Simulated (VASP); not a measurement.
# MnO2 (P-3m1) in VASP: a series of runs

The runs below take MnO2 through single point, with LDA.

Everything below comes from runs of VASP 6.6.1. Logs are shortened: lines on timing, memory, paths and dates and some standing lists are left out, and cuts for length are marked.

## 1. The cell of the first run

The structure is trigonal, space group P-3m1 (No. 164). Conventional cell: a = 2.857 Å, b = 2.857 Å, c = 4.601 Å, α = 90.00°, β = 90.00°, γ = 120.00°. Within 2.5 Å of Mn (site symmetry -3m) lie 6 O at 1.90 Å. O (site symmetry 3m) has 3 Mn at 1.90 Å and 3 O at 2.51 Å within 2.6 Å.

## 2. Single point, LDA

INCAR

```
SYSTEM = MnO2
PREC = Accurate
ENCUT = 700
EDIFF = 1E-6
ISMEAR = -1
SIGMA = 0.03
LREAL = .False.
LASPH = .True.
NELM = 120
ALGO = Normal
ISIF = 2
LWAVE = .False.
LCHARG = .False.
GGA = CA
NBANDS = 20
GGA_COMPAT = .False.
```

KPOINTS

```
regular mesh
0
Gamma
  11 11 6
  0 0 0
```

POSCAR

```
MnO2
1.0
    2.8565781804      0.0000000000      0.0000000000
   -1.4282890902      2.4738692722      0.0000000000
    0.0000000000      0.0000000000      4.6013740589
Mn O
1 2
Direct
    0.0000000000      0.0000000000      0.5000000000
    0.6666666667      0.3333333333      0.2937074300
    0.3333333333      0.6666666667      0.7062925700
```

Potentials or basis: VASP PAW LDA potentials, release 64 (Mn_sv, O).

Started as:

```bash
cat potpaw_LDA.64/Mn_sv/POTCAR potpaw_LDA.64/O/POTCAR > POTCAR
mpirun -np 1 vasp_std > vasp.out
```

OUTCAR:

```text
SYSTEM = MnO2
   PREC = Accurate
   ENCUT = 700
   EDIFF = 1E-6
   ISMEAR = -1
   LREAL = .False.
   LASPH = .True.
   NELM = 120
   ISIF = 2
   GGA = CA

 ion  position               nearest neighbor table
   1  0.000  0.000  0.500-   2 1.90   3 1.90   2 1.90   3 1.90   2 1.90   3 1.90
   2  0.667  0.333  0.294-   1 1.90   1 1.90   1 1.90
   3  0.333  0.667  0.706-   1 1.90   1 1.90   1 1.90

  LATTYP: Found a hexagonal cell.
 ALAT       =     2.8565781804
 C/A-ratio  =     1.6107992739

  Lattice vectors:

 A1 = (   2.8565781804,   0.0000000000,   0.0000000000)
 A2 = (  -1.4282890902,   2.4738692722,   0.0000000000)
 A3 = (   0.0000000000,   0.0000000000,   4.6013740589)

Analysis of symmetry for initial positions (statically):
=====================================================================
 Subroutine PRICEL returns:
 Original cell was already a primitive cell.

 Routine SETGRP: Setting up the symmetry group for a
 hexagonal supercell.

 Subroutine GETGRP returns: Found 12 space group operations
 (whereof 12 operations were pure point group operations)
 out of a pool of 24 trial point group operations.

The static configuration has the point symmetry D_3d.

Analysis of symmetry for dynamics (positions and initial velocities):
=====================================================================
 Subroutine PRICEL returns:
 Original cell was already a primitive cell.

 Routine SETGRP: Setting up the symmetry group for a
 hexagonal supercell.

 Subroutine GETGRP returns: Found 12 space group operations
 (whereof 12 operations were pure point group operations)
 out of a pool of 24 trial point group operations.

The dynamic configuration has the point symmetry D_3d.

 Subroutine INISYM returns: Found 12 space group operations
 (whereof 12 operations are pure point group operations),
 and found     1 'primitive' translations

----------------------------------------------------------------------------------------

                                     Primitive cell

  volume of cell :      32.5170

  direct lattice vectors                    reciprocal lattice vectors
     2.856578180  0.000000000  0.000000000     0.350069187  0.202112539  0.000000000
    -1.428289090  2.473869272  0.000000000     0.000000000  0.404225078  0.000000000
     0.000000000  0.000000000  4.601374059     0.000000000  0.000000000  0.217326387

  length of vectors
     2.856578180  2.856578180  4.601374059     0.404225078  0.404225078  0.217326387

  position of ions in fractional coordinates (direct lattice)
     0.000000000  0.000000000  0.500000000
     0.666666667  0.333333333  0.293707430
     0.333333333  0.666666667  0.706292570

  ion indices of the primitive-cell ions
   primitive index   ion index
                 1           1
                 2           2
                 3           3

----------------------------------------------------------------------------------------

 KPOINTS: regular mesh

Automatic generation of k-mesh.
 Grid dimensions read from file:
 generate k-points for:   11   11    6

 Generating k-lattice:

  Cartesian coordinates                     Fractional coordinates (reciprocal lattice)
     0.031824472  0.018373867  0.000000000     0.090909091  0.000000000  0.000000000
     0.000000000  0.036747734  0.000000000     0.000000000  0.090909091  0.000000000
     0.000000000  0.000000000  0.036221065     0.000000000  0.000000000  0.166666667

  Length of vectors
     0.036747734  0.036747734  0.036221065

  Shift w.r.t. Gamma in fractional coordinates (k-lattice)
     0.000000000  0.000000000  0.000000000

 Subroutine IBZKPT returns following result:
 ===========================================

 Found     84 irreducible k-points:

 Following reciprocal coordinates:
            Coordinates               Weight
  0.000000  0.000000  0.000000      1.000000
  0.090909  0.000000  0.000000      6.000000
  0.181818  0.000000  0.000000      6.000000
  0.272727  0.000000  0.000000      6.000000
  0.363636  0.000000  0.000000      6.000000
  0.454545  0.000000  0.000000      6.000000
[... 16 lines left out ...]
  0.000000  0.272727  0.166667      6.000000
  0.363636  0.000000  0.166667      6.000000
 [... further k-points ...]
   k-points           NKPTS =     84   k-points in BZ     NKDIM =     84   number of bands    NBANDS=     20
   number of dos      NEDOS =    301   number of ions     NIONS =      3
   total plane-waves  NPLWV =  31360
   dimension x,y,z NGX =    28 NGY =   28 NGZ =   40
   dimension x,y,z NGXF=    56 NGYF=   56 NGZF=   80
   ions per type =               1   2
   NGX,Y,Z   is equivalent  to a cutoff of  16.30, 16.30, 14.45 a.u.
   NGXF,Y,Z  is equivalent  to a cutoff of  32.59, 32.59, 28.90 a.u.
 SYSTEM =  MnO2
   PREC   = accura    normal or accurate (medium, high low for compatibility)
   ISTART =      0    job   : 0-new  1-cont  2-samecut
   ICHARG =      2    charge: 1-file 2-atom 10-const
[... 42 lines left out ...]
   NGX = 13   NGY = 13   NGZ = 19

 number of electron      26.9999998 magnetization

 Free energy of the ion-electron system (eV)
  ---------------------------------------------------
  ext. energy  EPLUGINS =         0.00000000
  ---------------------------------------------------
  free energy    TOTEN  =       -25.48300645 eV

  energy without entropy =      -25.46792678  energy(sigma->0) =      -25.47546661

 E-fermi :   4.2973     XC(G=0): -11.5013

 val. band max:        4.2874299249   @ k =   0.2727   0.1818   0.1667
 cond. band min:       4.3003897456   @ k =   0.3636   0.1818   0.0000
 fundamental gap:      0.0129598207
 Fermi energy:         4.2973257684

 k-point     1 :       0.0000    0.0000    0.0000
  band No.  band energies     occupation
      1     -74.8310      2.00000
      2     -44.0691      2.00000
      3     -44.0691      2.00000
      4     -43.8883      2.00000
      5     -15.4064      2.00000
      6     -13.0674      2.00000
[... 12 lines left out ...]
     19      14.4383      0.00000
     20      18.6365      0.00000

 k-point     2 :       0.0909    0.0000    0.0000
  band No.  band energies     occupation
      1     -74.8293      2.00000
      2     -44.0840      2.00000
      3     -44.0723      2.00000
      4     -43.8857      2.00000
      5     -15.2982      2.00000
      6     -13.0986      2.00000
[... 12 lines left out ...]
     19      14.8515      0.00000
     20      18.6785      0.00000

 k-point     3 :       0.1818    0.0000    0.0000
  band No.  band energies     occupation
      1     -74.8248      2.00000
      2     -44.1242      2.00000
      3     -44.0813      2.00000
      4     -43.8788      2.00000
      5     -14.9969      2.00000
      6     -13.1844      2.00000
[... 12 lines left out ...]
     19      15.8618      0.00000
     20      18.7717      0.00000

 k-point     4 :       0.2727    0.0000    0.0000
  band No.  band energies     occupation
      1     -74.8188      2.00000
      2     -44.1764      2.00000
      3     -44.0929      2.00000
      4     -43.8697      2.00000
      5     -14.5718      2.00000
      6     -13.3025      2.00000
[... 12 lines left out ...]
     19      17.0393      0.00000
     20      18.6458      0.00000

 k-point     5 :       0.3636    0.0000    0.0000
  band No.  band energies     occupation
      1     -74.8134      2.00000
      2     -44.2241      2.00000
      3     -44.1037      2.00000
      4     -43.8613      2.00000
      5     -14.1346      2.00000
      6     -13.4266      2.00000
[... 12 lines left out ...]
     19      17.7278      0.00000
     20      17.9896      0.00000
[... 353 lines left out ...]
      6     -13.2208      2.00000
[... 12 lines left out ...]
     19      15.6753      0.00000
     20      18.5871      0.00000

 k-point    22 :       0.2727    0.0000    0.1667
  band No.  band energies     occupation
      1     -74.8188      2.00000
      2     -44.1764      2.00000
      3     -44.0929      2.00000
      4     -43.8697      2.00000
      5     -14.5411      2.00000
      6     -13.3422      2.00000
[... 12 lines left out ...]
     19      16.8638      0.00000
     20      19.2438      0.00000

 k-point    23 :       0.0000    0.2727    0.1667
  band No.  band energies     occupation
      1     -74.8188      2.00000
      2     -44.1764      2.00000
      3     -44.0929      2.00000
      4     -43.8697      2.00000
      5     -14.5557      2.00000
      6     -13.3205      2.00000
[... 12 lines left out ...]
     19      16.5901      0.00000
     20      18.5560      0.00000

 k-point    24 :       0.3636    0.0000    0.1667
  band No.  band energies     occupation
      1     -74.8134      2.00000
      2     -44.2241      2.00000
      3     -44.1037      2.00000
      4     -43.8614      2.00000
      5     -14.1018      2.00000
      6     -13.4633      2.00000
[... 12 lines left out ...]
     19      17.6354      0.00000
     20      18.3804      0.00000

 [... further k-points ...]

------------------------ aborting loop because EDIFF is reached ----------------------------------------

  FORCE on cell =-STRESS in cart. coord.  units (eV):
  Direction    XX          YY          ZZ          XY          YZ          ZX
  --------------------------------------------------------------------------------------
  -------------------------------------------------------------------------------------
  Total       -4.5516345     -4.5516345     -2.1346735      0.0000000      0.0000000      0.0000000
  in kB     -224.2681319   -224.2681319   -105.1796299      0.0000000      0.0000000      0.0000000
  external PRESSURE =    -184.5719645 kB  Pullay stress =       0.0000000 kB

 VOLUME and BASIS-vectors are now :
 -----------------------------------------------------------------------------
  energy-cutoff  :      700.00
  volume of cell :       32.52
      direct lattice vectors                 reciprocal lattice vectors
     2.856578180  0.000000000  0.000000000     0.350069187  0.202112539  0.000000000
    -1.428289090  2.473869272  0.000000000     0.000000000  0.404225078  0.000000000
     0.000000000  0.000000000  4.601374059     0.000000000  0.000000000  0.217326387

 POSITION                                       TOTAL-FORCE (eV/Angst)
 -----------------------------------------------------------------------------------
      0.00000      0.00000      2.30069        -0.000000      0.000000      0.000000
      1.42829      0.82462      1.35146        -0.000000      0.000000      0.905359
     -0.00000      1.64925      3.24992         0.000000     -0.000000     -0.905359
 -----------------------------------------------------------------------------------
    total drift:                                0.000000     -0.000000      0.000000

  FREE ENERGIE OF THE ION-ELECTRON SYSTEM (eV)
  ---------------------------------------------------
  free  energy   TOTEN  =       -25.4830064457 eV

  energy  without entropy=      -25.4679267752  energy(sigma->0) =      -25.47546661
```

It took 80 s on 1 thread of AMD EPYC 7R13 (Zen 3), shared host; peak memory 0.17 GiB.

What came out:

| Item | Value |
| --- | --- |
| Free energy | -25.4830 eV |
| Pressure | -18.5 GPa |
| Largest force | 0.905 eV/Å |
| Band gap on the k mesh | zero (an odd number of electrons rules out a gap without spin polarisation) |

Forces on the atoms (eV/Å):
```
Mn   0.000  0.000  0.000
O    0.000  0.000  0.905
O    0.000  0.000 -0.905
```

Stress tensor (GPa, compression positive):
```
-22.43   0.00   0.00
  0.00 -22.43   0.00
  0.00   0.00 -10.52
```

Levels at points of the mesh, in eV from the Fermi level:
```tsv
k point	band 11	band 12	band 13	band 14	band 15	band 16	band 17	band 18
(0.00, 0.00, 0.00)	-1.83	-1.61	-0.86	-0.86	0.86	3.28	3.28	6.78
(0.00, 0.00, 0.50)	-1.88	-1.88	-0.86	-0.86	1.05	3.33	3.33	8.73
```

Caveat: the stress differs along the axes, from -22 to -11 GPa; an odd number of electrons without spin polarisation forces a metal; a magnetic or distorted state may lie lower; the run has no spin polarisation; semilocal functionals often make such compounds metallic where correlation or magnetic order opens a gap, which also shifts bond lengths. Spin polarisation is off, so any magnetic state and its effect on volume and gap are missing.

## 3. Single point, LDA (10.19 Å³/atom)

This run uses another cell than the first one, of 10.19 Å³/atom.

INCAR

```
SYSTEM = MnO2
ALGO     = Normal         ! electronic algorithm
EDIFF    = 1E-6           ! SCF threshold, eV
ENCUT    = 700            ! plane-wave cutoff, eV
GGA_COMPAT= .FALSE.      
ISIF     = 2              ! what is computed and relaxed
ISMEAR   = -1             ! smearing method
LASPH    = .TRUE.         ! aspherical terms in the spheres
LCHARG   = .FALSE.        ! write CHGCAR
LREAL    = .FALSE.        ! projectors in reciprocal space
LWAVE    = .FALSE.        ! write WAVECAR
NBANDS   = 20             ! bands
NELM     = 120            ! most SCF steps
PREC     = Accurate       ! precision mode
SIGMA    = 0.03           ! smearing width, eV
```

KPOINTS

```
k-points
0
G
  11 11 6
  0 0 0
```

POSCAR

```
MnO2
1.0
    2.7982643040      0.0000000000      0.0000000000
   -1.3991321520      2.4233679738      0.0000000000
    0.0000000000      0.0000000000      4.5074421091
Mn O
1 2
Direct
    0.0000000000      0.0000000000      0.5000000000
    0.6666666667      0.3333333333      0.2937074300
    0.3333333333      0.6666666667      0.7062925700
```

Potentials or basis: VASP PAW LDA potentials, release 64 (Mn_sv, O).

Started as:

```bash
cat potpaw_LDA.64/Mn_sv/POTCAR potpaw_LDA.64/O/POTCAR > POTCAR
mpirun -np 1 vasp_std > vasp.out
```

Run time: 59 s. Hardware: 1 thread of Intel Xeon Platinum 8259CL at 2.50GHz (Skylake/Cascade Lake), shared host; peak memory 0.19 GiB.

Results (log left out):

* Free energy: -25.6323 eV
* Pressure: -6.4 GPa
* Largest force: 0.025 eV/Å
* Band gap on the k mesh: zero (an odd number of electrons rules out a gap without spin polarisation)

Forces in eV/Å, atoms in the order of the input:
```
Mn   0.000  0.000  0.000
O    0.000  0.000 -0.025
O    0.000  0.000  0.025
```

Stress tensor (GPa, compression positive):
```
-8.69  0.00  0.00
 0.00 -8.69  0.00
 0.00  0.00 -1.71
```

Levels at points of the mesh, in eV from the Fermi level:
```tsv
k point	band 11	band 12	band 13	band 14	band 15	band 16	band 17	band 18
(0.00, 0.00, 0.00)	-1.96	-1.78	-0.95	-0.95	0.93	3.54	3.54	7.17
(0.00, 0.00, 0.50)	-2.01	-2.01	-0.96	-0.96	1.17	3.60	3.60	9.07
```

Caveat: the stress differs along the axes, from -9 to -2 GPa; an odd number of electrons without spin polarisation forces a metal; a magnetic or distorted state may lie lower; the run has no spin polarisation; semilocal functionals often make such compounds metallic where correlation or magnetic order opens a gap, which also shifts bond lengths.

## 4. Single point, LDA, collinear spin, ferromagnetic start (8.24 Å³/atom)

This run uses another cell than the first one, of 8.24 Å³/atom.

INCAR

```
PREC = Accurate ; ENCUT = 700
EDIFF = 1E-6 ; ISMEAR = -1
SIGMA = 0.03 ; LREAL = False
LASPH = True ; NELM = 200
ALGO = Normal ; ISIF = 2
LWAVE = False ; LCHARG = False
ISPIN = 2 ; MAGMOM = 4 0 0
LORBIT = 11 ; LMAXMIX = 4
GGA = CA ; NBANDS = 24
GGA_COMPAT = False
```

KPOINTS

```
regular mesh
0
Gamma
  11 11 6
```

POSCAR

```
MnO2
1.0
    2.6068576215      0.0000000000      0.0000000000
   -1.3034288108      2.2576049243      0.0000000000
    0.0000000000      0.0000000000      4.1991243640
Mn O
1 2
Direct
    0.0000000000      0.0000000000      0.5000000000
    0.6666666667      0.3333333333      0.2937074300
    0.3333333333      0.6666666667      0.7062925700
```

Started as:

```bash
cat potpaw_LDA.64/Mn_sv/POTCAR potpaw_LDA.64/O/POTCAR > POTCAR
mpirun -np 1 vasp_std > vasp.out
```

Wall time 1.8 min (1 thread of Intel Xeon Platinum 8488C (Sapphire Rapids), shared host); peak memory 0.22 GiB.

The run converged. Its results:

| Property | Result |
| --- | --- |
| Free energy | -24.8949 eV |
| Pressure | 84.3 GPa |
| Largest force | 5.061 eV/Å |
| Net moment | 2.68 μB per cell |
| Site moments | Mn +2.24; O +0.14 μB |
| Valence electrons inside the program's atomic spheres | Mn 13.26; O 5.15 |

Forces in eV/Å, atoms in the order of the input:
```
Mn   0.000  0.000  0.000
O    0.000  0.000 -5.061
O    0.000  0.000  5.061
```

Stress tensor (GPa, compression positive):
```
97.67  0.00  0.00
 0.00 97.67  0.00
 0.00  0.00 57.59
```

Levels at points of the mesh, in eV from the Fermi level:
Spin up:
```tsv
k point	band 11	band 12	band 13	band 14	band 15	band 16	band 17	band 18	band 19	band 20
(0.00, 0.00, 0.00)	-2.76	-2.61	-2.59	-2.59	-0.03	3.85	3.85	8.42	11.13	17.06
(0.00, 0.00, 0.50)	-2.77	-2.77	-2.66	-2.66	0.54	3.95	3.95	10.17	12.04	13.31
```
Spin down:
```csv
k point,band 10,band 11,band 12,band 13,band 14,band 15
"(0.00, 0.00, 0.00)",-2.29,-2.29,-2.27,-0.52,-0.52,1.94
"(0.00, 0.00, 0.50)",-4.33,-2.36,-2.36,-0.53,-0.53,2.37
```

Caveat: the stress differs along the axes, from 58 to 98 GPa; a cell with one magnetic atom can't hold antiferromagnetic order, which such compounds often take; semilocal functionals often make such compounds metallic where correlation or magnetic order opens a gap, which also shifts bond lengths; forces of over 1 eV/Å act on the atoms, so gaps and moduli don't describe the material at rest. With open d or f shells a metallic result of LDA can be an artefact of self-interaction; +U or a hybrid may open a gap.

## 5. Overview

```csv
spin,cell,gap on the mesh (eV),pressure (GPa),largest force (eV/Å)
off,"a = 2.857, b = 2.857, c = 4.601 Å, angles 90.0, 90.0, 120.0°, 3 atoms",none,-18.5,0.91
off,"a = 2.798, b = 2.798, c = 4.507 Å, angles 90.0, 90.0, 120.0°, 3 atoms",none,-6.4,0.03
"collinear, ferromagnetic start","a = 2.607, b = 2.607, c = 4.199 Å, angles 90.0, 90.0, 120.0°, 3 atoms",none,84.3,5.06
```

Alike in all rows: task single point; level LDA; potentials or basis VASP PAW LDA potentials, release 64 (Mn_sv, O); k mesh 11 × 11 × 6; cutoff (eV) 700; smearing fermi-dirac 0.03 eV.

Caveats: semilocal functionals often make such compounds metallic where correlation or magnetic order opens a gap, which also shifts bond lengths; an odd number of electrons without spin polarisation forces a metal (at least some runs); a magnetic or distorted state may lie lower (at least some runs); the stress differs along the axes, from -22 to -11 GPa (at least some runs); the stress differs along the axes, from -9 to -2 GPa (at least some runs); the stress differs along the axes, from 58 to 98 GPa (at least some runs); a cell with one magnetic atom can't hold antiferromagnetic order, which such compounds often take (at least some runs).

Absolute energies hang on the potentials; compare differences alone.

The gap in the log of VASP goes by the Fermi energy; the results here count the filled bands.